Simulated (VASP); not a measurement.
# ZnNi (P4/mmm) in VASP: a series of runs, part 2 of 2

VASP 6.6.1.

## (3) Single point, LDA

Input file INCAR:

```
PREC = Accurate
ENCUT = 520
EDIFF = 1E-6
ISMEAR = -1
SIGMA = 0.05
LREAL = False
LASPH = True
NELM = 100
ALGO = Normal
ISIF = 2
LWAVE = False
LCHARG = False
GGA = CA
NBANDS = 30
```

Input file KPOINTS:

```
Automatic mesh
0
Gamma
  10 5 9
```

Input file POSCAR:

```
ZnNi
1.0
    2.7541809100      0.0000000000      0.0000000000
    0.0000000000      5.5083618300      0.0000000000
    0.0000000000      0.0000000000      3.2140000000
Zn Ni
2 2
Direct
    0.5000000000      0.2500000000      0.5000000000
    0.5000000000      0.7500000000      0.5000000000
    0.0000000000      0.0000000000      0.0000000000
    0.0000000000      0.5000000000      0.0000000000
```

Potentials or basis: VASP PAW LDA potentials, release 64 (Zn, Ni).

Run with:

```sh
$ cat potpaw_LDA.64/Zn/POTCAR potpaw_LDA.64/Ni/POTCAR > POTCAR
$ mpirun -np 1 vasp_std > vasp.out
```

OUTCAR:

```text
PREC = Accurate
   ENCUT = 520
   EDIFF = 1E-6
   ISMEAR = -1
   LREAL = False
   LASPH = True
   NELM = 100
   ISIF = 2
   GGA = CA

 ion  position               nearest neighbor table
   1  0.500  0.250  0.500-   3 2.52   4 2.52   3 2.52   4 2.52   3 2.52   4 2.52   3 2.52   4 2.52
                             2 2.75   2 2.75
   2  0.500  0.750  0.500-   3 2.52   4 2.52   3 2.52   4 2.52   3 2.52   4 2.52   3 2.52   4 2.52
                             1 2.75   1 2.75
   3  0.000  0.000  0.000-   1 2.52   2 2.52   1 2.52   2 2.52   1 2.52   2 2.52   1 2.52   2 2.52
[... 1009 lines left out ...]
 [... further k-points ...]
[... 5 lines left out ...]
  --------------------------------------------------------------------------------------
  -------------------------------------------------------------------------------------
  Total       -4.4782230     -4.4761904     -3.9364545      0.0000000      0.0000000      0.0000000
  in kB     -147.1483853   -147.0815960   -129.3466013      0.0000000      0.0000000      0.0000000
  external PRESSURE =    -141.1921942 kB  Pullay stress =       0.0000000 kB

 VOLUME and BASIS-vectors are now :
 -----------------------------------------------------------------------------
  energy-cutoff  :      520.00
  volume of cell :       48.76
      direct lattice vectors                 reciprocal lattice vectors
     2.754180910  0.000000000  0.000000000     0.363084355  0.000000000  0.000000000
     0.000000000  5.508361830  0.000000000     0.000000000  0.181542177  0.000000000
     0.000000000  0.000000000  3.214000000     0.000000000  0.000000000  0.311138768

 POSITION                                       TOTAL-FORCE (eV/Angst)
 -----------------------------------------------------------------------------------
      1.37709      1.37709      1.60700         0.000000     -0.000000     -0.000000
      1.37709      4.13127      1.60700         0.000000     -0.000000     -0.000000
      0.00000      0.00000      0.00000         0.000000     -0.000000      0.000000
      0.00000      2.75418      0.00000         0.000000      0.000000      0.000000
 -----------------------------------------------------------------------------------
    total drift:                               -0.000000      0.000000      0.000000

  FREE ENERGIE OF THE ION-ELECTRON SYSTEM (eV)
  ---------------------------------------------------
  free  energy   TOTEN  =       -17.9028568697 eV

  energy  without entropy=      -17.8881508036  energy(sigma->0) =      -17.89550384
```

OSZICAR:

```text
N       E                     dE             d eps       ncg     rms          rms(c)
DAV:   1     0.275469082165E+03    0.27547E+03   -0.20532E+04  5568   0.227E+03
DAV:   2     0.967018958960E+00   -0.27450E+03   -0.26245E+03  5400   0.391E+02
DAV:   3    -0.194746848919E+02   -0.20442E+02   -0.20094E+02  5802   0.127E+02
DAV:   4    -0.197976437850E+02   -0.32296E+00   -0.32271E+00  6114   0.168E+01
DAV:   5    -0.198056461624E+02   -0.80024E-02   -0.80020E-02  6824   0.220E+00    0.140E+01
DAV:   6    -0.209044725113E+02   -0.10988E+01   -0.20369E+01  6298   0.698E+01    0.157E+01
DAV:   7    -0.179361483338E+02    0.29683E+01   -0.11243E+01  6300   0.739E+01    0.520E+00
DAV:   8    -0.179339594291E+02    0.21889E-02   -0.83670E-01  6018   0.964E+00    0.210E+00
DAV:   9    -0.179039567164E+02    0.30003E-01   -0.40697E-02  6430   0.244E+00    0.465E-01
DAV:  10    -0.179028852059E+02    0.10715E-02   -0.51061E-03  6136   0.702E-01    0.136E-01
DAV:  11    -0.179028692226E+02    0.15983E-04   -0.35538E-04  6742   0.343E-01    0.323E-02
DAV:  12    -0.179028566319E+02    0.12591E-04   -0.68834E-05  7130   0.153E-01    0.104E-02
DAV:  13    -0.179028568697E+02   -0.23777E-06   -0.53753E-06  5844   0.279E-02
   1 F= -.17902857E+02 E0= -.17895504E+02  d E =-.147061E-01
```

stdout:

```text
POSCAR found type information on POSCAR ZnNi
 POSCAR found :  2 types and       4 ions
 scaLAPACK will be used
 LDA part: xc-table for (Slater(with rela. corr.)+CA(PZ))
 , standard interpolation
 POSCAR, INCAR and KPOINTS ok, starting setup
 FFT: planning ... GRIDC
 FFT: planning ... GRID_SOFT
 FFT: planning ... GRID
 WAVECAR not read
 entering main loop
```

It took 53 s on 1 thread of AMD EPYC 9R45 (Zen 5), shared host; peak memory 0.19 GiB.

Results:

* Free energy: -17.9029 eV
* Pressure: -14.1 GPa
* Band gap on the k mesh: zero (bands 22 and 23 overlap by 1.60 eV)

Caveat: the cell stands under tension.

## (4) Single point, LDA, collinear spin, zero start

Input file INCAR:

```
SYSTEM = ZnNi
ALGO     = Normal         ! electronic algorithm
EDIFF    = 1E-6           ! SCF threshold, eV
ENCUT    = 520            ! plane-wave cutoff, eV
ISIF     = 2              ! what is computed and relaxed
ISMEAR   = -1             ! smearing method
ISPIN    = 2              ! spin polarisation
LASPH    = .TRUE.         ! aspherical terms in the spheres
LCHARG   = .FALSE.        ! write CHGCAR
LMAXMIX  = 4              ! l up to which the mixer works
LORBIT   = 11             ! projections on sites
LREAL    = .FALSE.        ! projectors in reciprocal space
LWAVE    = .FALSE.        ! write WAVECAR
MAGMOM   = 0 0 0 0        ! initial moments
NBANDS   = 34             ! bands
NELM     = 150            ! most SCF steps
PREC     = Accurate       ! precision mode
SIGMA    = 0.05           ! smearing width, eV
```

Input file KPOINTS:

```
k-points
0
G
  10 5 9
  0 0 0
```

POSCAR is that of step 3.

Run with:

```sh
$ cat potpaw_LDA.64/Zn/POTCAR potpaw_LDA.64/Ni/POTCAR > POTCAR
$ mpirun -np 1 vasp_std > vasp.out
```

Run time: 2 min. Hardware: 1 thread of AMD EPYC 9R45 (Zen 5), shared host; peak memory 0.27 GiB.

Results (log left out):

- Free energy: -17.9029 eV
- Pressure: -14.1 GPa
- Band gap on the k mesh: zero (filled and empty bands overlap)
- Net moment: 0.00 μB per cell
- Valence electrons inside the program's atomic spheres: Zn 10.90; Ni 9.27

Stress tensor (GPa, compression positive):
```
-14.71   0.00   0.00
  0.00 -14.70   0.00
  0.00   0.00 -12.93
```

Levels at points of the mesh, in eV from the Fermi level:
Spin up:
| k point | band 20 | band 21 | band 22 | band 23 | band 24 | band 25 |
| --- | --- | --- | --- | --- | --- | --- |
| (0.00, 0.00, 0.00) | -0.89 | -0.89 | -0.69 | 0.28 | 3.85 | 9.13 |
| (0.50, 0.00, 0.00) | -0.96 | -0.48 | -0.48 | -0.35 | 0.28 | 4.31 |
Spin down:
```
           k point  band 20  band 21  band 22  band 23  band 24  band 25
(0.00, 0.00, 0.00)    -0.89    -0.89    -0.69     0.28     3.85     9.13
(0.50, 0.00, 0.00)    -0.96    -0.48    -0.48    -0.35     0.28     4.31
```

Caveat: the cell stands under tension; no moment was typed at the start, so none could form.

## (5) Single point, LDA, collinear spin, ferromagnetic start

Input file INCAR:

```
SYSTEM = ZnNi
PREC     = Accurate       ! precision mode
ENCUT    = 520            ! plane-wave cutoff, eV
EDIFF    = 1E-6           ! SCF threshold, eV
ISMEAR   = -1             ! smearing method
SIGMA    = 0.05           ! smearing width, eV
LREAL    = .False.        ! projectors in reciprocal space
LASPH    = .True.         ! aspherical terms in the spheres
NELM     = 150            ! most SCF steps
ALGO     = Normal         ! electronic algorithm
ISIF     = 2              ! what is computed and relaxed
LWAVE    = .False.        ! write WAVECAR
LCHARG   = .True.         ! write CHGCAR
ISPIN    = 2              ! spin polarisation
MAGMOM   = 0 0 3 3        ! initial moments
LORBIT   = 11             ! projections on sites
LMAXMIX  = 4              ! l up to which the mixer works
GGA      = CA             ! functional
LELF     = .True.         ! ELF
LVHAR    = .True.       
NBANDS   = 34             ! bands
```

Input file KPOINTS:

```
Automatic mesh
0
Gamma
  10 5 9
  0 0 0
```

POSCAR is that of step 4.

Run with:

```sh
$ cat potpaw_LDA.64/Zn/POTCAR potpaw_LDA.64/Ni/POTCAR > POTCAR
$ mpirun -np 1 vasp_std > vasp.out
```

Wall time 2.6 min (1 thread of AMD EPYC 9R45 (Zen 5), shared host); peak memory 0.28 GiB.

It converged, with:

```
Free energy                                           : -17.9029 eV
Pressure                                              : -14.0 GPa
Band gap on the k mesh                                : zero (filled and empty bands overlap)
Net moment                                            : 0.00 μB per cell
Valence electrons inside the program's atomic spheres : Zn 10.90; Ni 9.27
```

Stress tensor (GPa, compression positive):
```
-14.64   0.00   0.00
  0.00 -14.63   0.00
  0.00   0.00 -12.87
```

Levels at points of the mesh, in eV from the Fermi level:
Spin up:
| k point | band 18 | band 19 | band 20 | band 21 | band 22 | band 23 | band 24 | band 25 | band 26 | band 27 |
| --- | --- | --- | --- | --- | --- | --- | --- | --- | --- | --- |
| (0.00, 0.00, 0.00) | -1.39 | -0.96 | -0.89 | -0.89 | -0.69 | 0.28 | 3.85 | 9.13 | 9.13 | 9.79 |
| (0.50, 0.00, 0.00) | -1.29 | -1.29 | -0.96 | -0.48 | -0.48 | -0.35 | 0.28 | 4.31 | 4.93 | 10.67 |
Spin down:
| k point | band 18 | band 19 | band 20 | band 21 | band 22 | band 23 | band 24 | band 25 | band 26 | band 27 |
| --- | --- | --- | --- | --- | --- | --- | --- | --- | --- | --- |
| (0.00, 0.00, 0.00) | -1.39 | -0.96 | -0.89 | -0.89 | -0.69 | 0.28 | 3.85 | 9.13 | 9.13 | 9.79 |
| (0.50, 0.00, 0.00) | -1.28 | -1.28 | -0.96 | -0.48 | -0.48 | -0.35 | 0.28 | 4.31 | 4.93 | 10.67 |

Caveat: the cell stands under tension; the moments typed at the start vanished in this run.
